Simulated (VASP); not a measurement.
# As (Cmce) in VASP: settings compared

As is run at these levels: PBEsol, PBE, LDA; tasks: single point.

All numbers are computed with VASP 6.6.1; they aren't measurements. Logs are shortened: lines on timing, memory, paths and dates and some standing lists are left out, and cuts for length are marked.

### Step 1. The cell of the first run

Symmetry: Cmce, No. 64, orthorhombic system. Conventional cell: a = 3.575 Å, b = 10.775 Å, c = 4.379 Å, α = 90.00°, β = 90.00°, γ = 90.00°. As (site symmetry m) has 5 As at 2.43 to 3.25 Å within 3.3 Å.

### Step 2. Single point, PBEsol

INCAR reads:

```
SYSTEM = As
  PREC = Accurate
  ENCUT = 510
  EDIFF = 1E-6
  ISMEAR = -1
  SIGMA = 0.05
  LREAL = .FALSE.
  LASPH = .TRUE.
  NELM = 120
  ALGO = Normal
  ISIF = 2
  LWAVE = .FALSE.
  LCHARG = .FALSE.
  GGA = PS
  NBANDS = 38
  GGA_COMPAT = .FALSE.
```

KPOINTS reads:

```
Automatic mesh
0
G
  8 8 6
  0 0 0
```

POSCAR reads:

```
As
1.0
    1.7877446484     -5.3877235979      0.0000000000
    1.7877446484      5.3877235979      0.0000000000
    0.0000000000      0.0000000000      4.3787499060
As
4
Direct
    0.3900000000      0.6100000000      0.5600000000
    0.8900000000      0.1100000000      0.9400000000
    0.6100000000      0.3900000000      0.4400000000
    0.1100000000      0.8900000000      0.0600000000
```

Potentials or basis: VASP PAW PBE potentials, release 64 (As_d).

The run is started by

```sh
$ cat potpaw_PBE.64/As_d/POTCAR > POTCAR
$ mpirun -np 1 vasp_std > vasp.out
```

OUTCAR:

```text
SYSTEM = As
   PREC = Accurate
   ENCUT = 510
   EDIFF = 1E-6
   ISMEAR = -1
   LREAL = .FALSE.
   LASPH = .TRUE.
   NELM = 120
   ISIF = 2
   GGA = PS

 ion  position               nearest neighbor table
   1  0.390  0.610  0.560-   3 2.43   2 2.44   2 2.44
   2  0.890  0.110  0.940-   4 2.43   1 2.44   1 2.44
   3  0.610  0.390  0.440-   1 2.43   4 2.44   4 2.44
   4  0.110  0.890  0.060-   2 2.43   3 2.44   3 2.44

  LATTYP: Found a base centered orthorhombic cell.
 ALAT       =     3.5754892968
 B/A-ratio  =     3.0136986301
 C/A-ratio  =     1.2246575343

  Lattice vectors:

 A1 = (   1.7877446484,  -5.3877235979,   0.0000000000)
 A2 = (   1.7877446484,   5.3877235979,   0.0000000000)
 A3 = (   0.0000000000,   0.0000000000,   4.3787499060)

Analysis of symmetry for initial positions (statically):
=====================================================================
 Subroutine PRICEL returns:
 Original cell was already a primitive cell.

 Routine SETGRP: Setting up the symmetry group for a
 base centered orthorhombic supercell.

 Subroutine GETGRP returns: Found  8 space group operations
 (whereof  4 operations were pure point group operations)
 out of a pool of  8 trial point group operations.

The static configuration has the point symmetry C_2h.
 The point group associated with its full space group is D_2h.

Analysis of symmetry for dynamics (positions and initial velocities):
=====================================================================
 Subroutine PRICEL returns:
 Original cell was already a primitive cell.

 Routine SETGRP: Setting up the symmetry group for a
 base centered orthorhombic supercell.

 Subroutine GETGRP returns: Found  8 space group operations
 (whereof  4 operations were pure point group operations)
 out of a pool of  8 trial point group operations.

The dynamic configuration has the point symmetry C_2h.
 The point group associated with its full space group is D_2h.

 Subroutine INISYM returns: Found  8 space group operations
 (whereof  4 operations are pure point group operations),
 and found     1 'primitive' translations

----------------------------------------------------------------------------------------

                                     Primitive cell

  volume of cell :      84.3511

  direct lattice vectors                    reciprocal lattice vectors
     1.787744648 -5.387723598  0.000000000     0.279682001 -0.092803573  0.000000000
[... 85 lines left out ...]
   LNONCOLLINEAR =      F non collinear calculations
   LSORBIT =      F    spin-orbit coupling
   LASPH  =      T    aspherical Exc in radial PAW
   ENCUT  =  510.0 eV  37.48 Ry    6.12 a.u.  10.45 10.45  8.06*2*pi/ulx,y,z
   NELM   =    120;   NELMIN=  2; NELMDL= -5     # of ELM steps
   EDIFF  = 0.1E-05   stopping-criterion for ELM
   LREAL  =      F    real-space projection
   EDIFFG = 0.1E-04   stopping-criterion for IOM
   NSW    =      0    number of steps for IOM
   IBRION =     -1    ionic relax: 0-MD 1-quasi-New 2-CG
   NFREE  =      0    steps in history (QN), initial steepest desc. (CG)
   ISIF   =      2    stress and relaxation
   ISYM   =      2    0-nonsym 1-usesym 2-fastsym
   POTIM  = 0.5000    time-step for ionic-motion
   TEBEG  =    0.0;   TEEND  =   0.0 temperature during run
   PSTRESS=    0.0 pullay stress
   NELECT =      60.0000    total number of electrons
   NUPDOWN=      -1.0000    fix difference up-down
   EMIN   =  10.00;   EMAX   =-10.00  energy-range for DOS
   EFERMI =   0.00;   METHOD = LEGACY
   ISMEAR =    -1;   SIGMA  =   0.05  broadening in eV -4-tet -1-fermi 0-gaus
   EFERMI_NEDOS =   21; number of points for ismear=-14 and -15
   IALGO  =     38    algorithm
   IMIX   =      4    mixing-type and parameters
     AMIX     =   0.40;   BMIX     =  1.00
     AMIX_MAG =   1.60;   BMIX_MAG =  1.00
  volume/ion in A,a.u.               =      21.09       142.31
  Fermi-wavevector in a.u.,A,eV,Ry     =   1.461375  2.761598 29.056823  2.135616
  Thomas-Fermi vector in A             =   2.577714
   LORBIT       =      0    0 simple, 1 ext, 2 COOP (PROOUT), +10 PAW based schemes
   GGA     = PS    functional components
   LHFCALC =     F    Hartree Fock is set to
   AEXX    =    0.0000 exact exchange contribution
   IVDW    =     0    specifies the selected vdW correction
   LEPSILON=     F    determine dielectric tensor
   LRPA    =     F    only Hartree local field effects (RPA)
 non-spin polarized calculation
  energy-cutoff  :      510.00
  volume of cell :       84.35
 maximum number of plane-waves:      2230
 NGX is ok and might be reduce to    42

 number of electron      59.9999994 magnetization

 Free energy of the ion-electron system (eV)
  ---------------------------------------------------
  ext. energy  EPLUGINS =         0.00000000
  ---------------------------------------------------
  free energy    TOTEN  =       -20.24297071 eV

  energy without entropy =      -20.23884739  energy(sigma->0) =      -20.24090905

 E-fermi :   3.6129     XC(G=0): -10.9263

 val. band max:        3.6126217399   @ k =   0.5000   0.3750   0.0000
 cond. band min:       3.6614375262   @ k =  -0.3750   0.3750   0.0000
 fundamental gap:      0.0488157864
 Fermi energy:         3.6129045660

 k-point     1 :       0.0000    0.0000    0.0000
  band No.  band energies     occupation
      1     -32.4262      2.00000
      2     -32.4240      2.00000
      3     -32.4069      2.00000
      4     -32.3713      2.00000
      5     -32.3632      2.00000
      6     -32.3317      2.00000
[... 973 lines left out ...]
     37       9.8310      0.00000
     38      11.1624      0.00000

 [... further k-points ...]
[... 5 lines left out ...]
  --------------------------------------------------------------------------------------
  -------------------------------------------------------------------------------------
  Total        3.0903083      2.4604328      1.8070446      0.0000000      0.0000000      0.0000000
  in kB       58.6977500     46.7338061     34.3232590      0.0000000      0.0000000      0.0000000
  external PRESSURE =      46.5849383 kB  Pullay stress =       0.0000000 kB

 VOLUME and BASIS-vectors are now :
 -----------------------------------------------------------------------------
  energy-cutoff  :      510.00
  volume of cell :       84.35
      direct lattice vectors                 reciprocal lattice vectors
     1.787744648 -5.387723598  0.000000000     0.279682001 -0.092803573  0.000000000
     1.787744648  5.387723598  0.000000000     0.279682001  0.092803573  0.000000000
     0.000000000  0.000000000  4.378749906     0.000000000  0.000000000  0.228375683

 POSITION                                       TOTAL-FORCE (eV/Angst)
 -----------------------------------------------------------------------------------
      1.78774      1.18530      2.45210         0.000000      0.475383     -0.252303
      1.78774     -4.20242      4.11602         0.000000      0.475383      0.252303
      1.78774     -1.18530      1.92665         0.000000     -0.475383      0.252303
      1.78774      4.20242      0.26272         0.000000     -0.475383     -0.252303
 -----------------------------------------------------------------------------------
    total drift:                               -0.000000     -0.000000     -0.000000

  FREE ENERGIE OF THE ION-ELECTRON SYSTEM (eV)
  ---------------------------------------------------
  free  energy   TOTEN  =       -20.2429707077 eV

  energy  without entropy=      -20.2388473882  energy(sigma->0) =      -20.24090905
```

Run time: 2.4 min. Hardware: 1 thread of Intel Xeon Platinum 8488C (Sapphire Rapids), shared host; peak memory 0.33 GiB.

Results:

| Quantity | Value |
| --- | --- |
| Free energy | -20.2430 eV |
| Pressure | 4.7 GPa |
| Largest force | 0.538 eV/Å |
| Band gap on the k mesh | zero (bands 30 and 31 overlap by 0.11 eV) |

Forces on the atoms (eV/Å):
```
As   0.000  0.475 -0.252
As   0.000  0.475  0.252
As   0.000 -0.475  0.252
As   0.000 -0.475 -0.252
```

Stress tensor (GPa, compression positive):
```
5.87 0.00 0.00
0.00 4.67 0.00
0.00 0.00 3.43
```

Caveat: the cell stands under pressure; the PAW data sets were made with another functional, which shifts forces and pressure a little.

### Step 3. Single point, PBE

This run uses another cell than the first one, of 21.54 Å³/atom.

INCAR reads:

```
SYSTEM = As
PREC = Accurate
ENCUT = 510
EDIFF = 1E-6
ISMEAR = -1
SIGMA = 0.05
LREAL = .FALSE.
LASPH = .TRUE.
NELM = 120
ALGO = Normal
ISIF = 2
LWAVE = .FALSE.
LCHARG = .TRUE.
GGA = PE
LELF = .TRUE.
LVHAR = .TRUE.
NBANDS = 38
GGA_COMPAT = .FALSE.
```

KPOINTS is that of step 2.

POSCAR reads:

```
As
1.0
    1.8003348143     -5.4256665635      0.0000000000
    1.8003348143      5.4256665635      0.0000000000
    0.0000000000      0.0000000000      4.4095871889
As
4
Direct
    0.3900000000      0.6100000000      0.5600000000
    0.8900000000      0.1100000000      0.9400000000
    0.6100000000      0.3900000000      0.4400000000
    0.1100000000      0.8900000000      0.0600000000
```

Potentials or basis: VASP PAW PBE potentials, release 64 (As_d).

The run is started by

```sh
$ cat potpaw_PBE.64/As_d/POTCAR > POTCAR
$ mpirun -np 1 vasp_std > vasp.out
```

OUTCAR:

```text
SYSTEM = As
   PREC = Accurate
   ENCUT = 510
   EDIFF = 1E-6
   ISMEAR = -1
   LREAL = .FALSE.
   LASPH = .TRUE.
   NELM = 120
   ISIF = 2
   GGA = PE

 ion  position               nearest neighbor table
   1  0.390  0.610  0.560-   3 2.45   2 2.46   2 2.46
   2  0.890  0.110  0.940-   4 2.45   1 2.46   1 2.46
   3  0.610  0.390  0.440-   1 2.45   4 2.46   4 2.46
   4  0.110  0.890  0.060-   2 2.45   3 2.46   3 2.46

  LATTYP: Found a base centered orthorhombic cell.
 ALAT       =     3.6006696286
 B/A-ratio  =     3.0136986301
[... 1176 lines left out ...]
     38      11.1259      0.00000

 [... further k-points ...]
[... 5 lines left out ...]
  --------------------------------------------------------------------------------------
  -------------------------------------------------------------------------------------
  Total        4.1115502      3.3575186      2.9310703      0.0000000     -0.0000000      0.0000000
  in kB       76.4683761     62.4445735     54.5133042      0.0000000     -0.0000000      0.0000000
  external PRESSURE =      64.4754179 kB  Pullay stress =       0.0000000 kB

 VOLUME and BASIS-vectors are now :
 -----------------------------------------------------------------------------
  energy-cutoff  :      510.00
  volume of cell :       86.15
      direct lattice vectors                 reciprocal lattice vectors
     1.800334814 -5.425666564  0.000000000     0.277726119 -0.092154576  0.000000000
     1.800334814  5.425666564  0.000000000     0.277726119  0.092154576  0.000000000
     0.000000000  0.000000000  4.409587189     0.000000000  0.000000000  0.226778598

 POSITION                                       TOTAL-FORCE (eV/Angst)
 -----------------------------------------------------------------------------------
      1.80033      1.19365      2.46937         0.000000      0.398101     -0.185306
      1.80033     -4.23202      4.14501         0.000000      0.398101      0.185306
      1.80033     -1.19365      1.94022         0.000000     -0.398101      0.185306
      1.80033      4.23202      0.26458         0.000000     -0.398101     -0.185306
 -----------------------------------------------------------------------------------
    total drift:                               -0.000000     -0.000000     -0.000000

  FREE ENERGIE OF THE ION-ELECTRON SYSTEM (eV)
  ---------------------------------------------------
  free  energy   TOTEN  =       -18.4834565774 eV

  energy  without entropy=      -18.4799447654  energy(sigma->0) =      -18.48170067
```

stdout:

```text
POSCAR found type information on POSCAR As
 POSCAR found :  1 types and       4 ions
 scaLAPACK will be used
 LDA part: xc-table for (Slater+PW92), standard interpolation
 POSCAR, INCAR and KPOINTS ok, starting setup
 FFT: planning ... GRIDC
 FFT: planning ... GRID_SOFT
 FFT: planning ... GRID
 WAVECAR not read
 entering main loop
```

It took 3.2 min on 1 thread of Intel Xeon Platinum 8488C (Sapphire Rapids), shared host; peak memory 0.34 GiB.

Results:

```
Free energy            : -18.4835 eV
Pressure               : 6.4 GPa
Largest force          : 0.439 eV/Å
Band gap on the k mesh : zero (filled and empty bands touch)
```

Forces on the atoms (eV/Å):
```
As   0.000  0.398 -0.185
As   0.000  0.398  0.185
As   0.000 -0.398  0.185
As   0.000 -0.398 -0.185
```

Caveat: the cell stands under pressure.

### Step 4. Single point, LDA

This run uses another cell than the first one, of 21.54 Å³/atom.

INCAR reads:

```
ALGO = Normal
EDIFF = 1E-6
ENCUT = 510
GGA_COMPAT = F
ISIF = 2
ISMEAR = -1
LASPH = T
LCHARG = F
LREAL = F
LWAVE = F
NBANDS = 38
NELM = 120
PREC = Accurate
SIGMA = 0.05
```

KPOINTS reads:

```
k-points
0
Gamma
  8 8 6
```

POSCAR is that of step 3.

Potentials or basis: VASP PAW LDA potentials, release 64 (As_d).

The run is started by

```sh
$ cat potpaw_LDA.64/As_d/POTCAR > POTCAR
$ mpirun -np 1 vasp_std > vasp.out
```

Run time: 5.9 min. Hardware: 1 thread of Intel Xeon Platinum 8375C at 2.90GHz (Ice Lake), shared host; peak memory 0.31 GiB.

Results (log left out):

| Item | Value |
| --- | --- |
| Free energy | -21.3312 eV |
| Pressure | 1.4 GPa |
| Largest force | 0.266 eV/Å |
| Band gap on the k mesh | zero (bands 30 and 31 overlap by 0.05 eV) |

Forces in eV/Å, atoms in the order of the input:
```
As   0.000  0.261 -0.050
As   0.000  0.261  0.050
As   0.000 -0.261  0.050
As   0.000 -0.261 -0.050
```

Stress tensor (GPa, compression positive):
```
2.44 0.00 0.00
0.00 1.51 0.00
0.00 0.00 0.25
```

Levels at points of the mesh, in eV from the Fermi level:
| k point | band 26 | band 27 | band 28 | band 29 | band 30 | band 31 | band 32 | band 33 | band 34 | band 35 |
| --- | --- | --- | --- | --- | --- | --- | --- | --- | --- | --- |
| (0.00, 0.00, 0.00) | -4.50 | -3.12 | -2.33 | -1.91 | -1.08 | 1.97 | 2.01 | 2.54 | 3.51 | 5.01 |
| (0.50, 0.00, 0.00) | -3.92 | -2.56 | -2.56 | -2.43 | -2.43 | 0.81 | 0.81 | 1.02 | 1.02 | 3.31 |
| (0.50, 0.50, 0.00) | -4.60 | -3.50 | -1.73 | -1.26 | -0.42 | 0.20 | 1.90 | 2.47 | 3.12 | 4.98 |
| (0.00, 0.00, 0.50) | -4.51 | -2.02 | -2.02 | -0.58 | -0.58 | 1.11 | 1.11 | 2.10 | 2.10 | 5.21 |
| (0.50, 0.00, 0.50) | -5.64 | -4.83 | -4.83 | -1.86 | -1.86 | 1.97 | 1.97 | 4.77 | 4.77 | 6.60 |
| (0.50, 0.50, 0.50) | -2.15 | -1.89 | -1.89 | -1.11 | -1.11 | 1.46 | 1.46 | 1.91 | 1.91 | 2.67 |

### Step 5. Summary

| level | potentials or basis | cell | gap on the mesh (eV) | pressure (GPa) | largest force (eV/Å) |
| --- | --- | --- | --- | --- | --- |
| PBEsol | VASP PAW PBE potentials, release 64 (As_d) | a = 5.677, b = 5.677, c = 4.379 Å, angles 90.0, 90.0, 143.3°, 4 atoms | none | 4.7 | 0.54 |
| PBE | VASP PAW PBE potentials, release 64 (As_d) | a = 5.717, b = 5.717, c = 4.410 Å, angles 90.0, 90.0, 143.3°, 4 atoms | none | 6.4 | 0.44 |
| LDA | VASP PAW LDA potentials, release 64 (As_d) | a = 5.717, b = 5.717, c = 4.410 Å, angles 90.0, 90.0, 143.3°, 4 atoms | none | 1.4 | 0.27 |

Alike in all rows: task single point; no spin polarisation; k mesh 8 × 8 × 6; cutoff (eV) 510; smearing fermi-dirac 0.05 eV.

Caveats: the cell stands under pressure (at least some runs); the PAW data sets were made with another functional, which shifts forces and pressure a little (at least some runs).

Absolute energies hang on the potentials; compare differences alone.

The gap in the log of VASP goes by the Fermi energy; the results here count the filled bands.